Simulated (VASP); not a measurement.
A run of VASP 6.6.1 is set up as follows.

The input INCAR:

```
SYSTEM = BN
  PREC = Accurate
  ENCUT = 600
  EDIFF = 1E-6
  ISMEAR = 0
  SIGMA = 0.01
  LREAL = .False.
  LASPH = .True.
  NELM = 120
  ALGO = Normal
  ISIF = 2
  LWAVE = .False.
  LCHARG = .False.
  GGA = CA
  NBANDS = 11
  GGA_COMPAT = .False.
```

The input KPOINTS:

```
regular mesh
0
Gamma
  4 4 4
  0 0 0
```

The input POSCAR:

```
BN
1.0
    0.0000000000      1.8048245542      1.8048245542
    1.8048245542      0.0000000000      1.8048245542
    1.8048245542      1.8048245542      0.0000000000
B N
1 1
Direct
    0.0000000000      0.0000000000      0.0000000000
    0.2500000000      0.2500000000      0.2500000000
```

Potentials or basis: VASP PAW LDA potentials, release 64 (B, N).

Run with:

```sh
$ cat potpaw_LDA.64/B/POTCAR potpaw_LDA.64/N/POTCAR > POTCAR
$ mpirun -np 1 vasp_std > vasp.out
```

Question: What does it give for the pressure?

Answer: -8.0 GPa.

Question: Estimate the band gap on the k mesh.

Answer: 4.32 eV, indirect (least direct gap 8.68 eV).

Caveat: the k points lie up to 0.75 Å⁻¹ apart. As with any semilocal functional, this LDA gap is likely too small.

Cost: the LDA single point behind this (2 atoms in its input) took 1 s of wall time on one MPI rank of Intel Xeon 6975P-C (Granite Rapids). The host was shared with other jobs, which can slow a run.
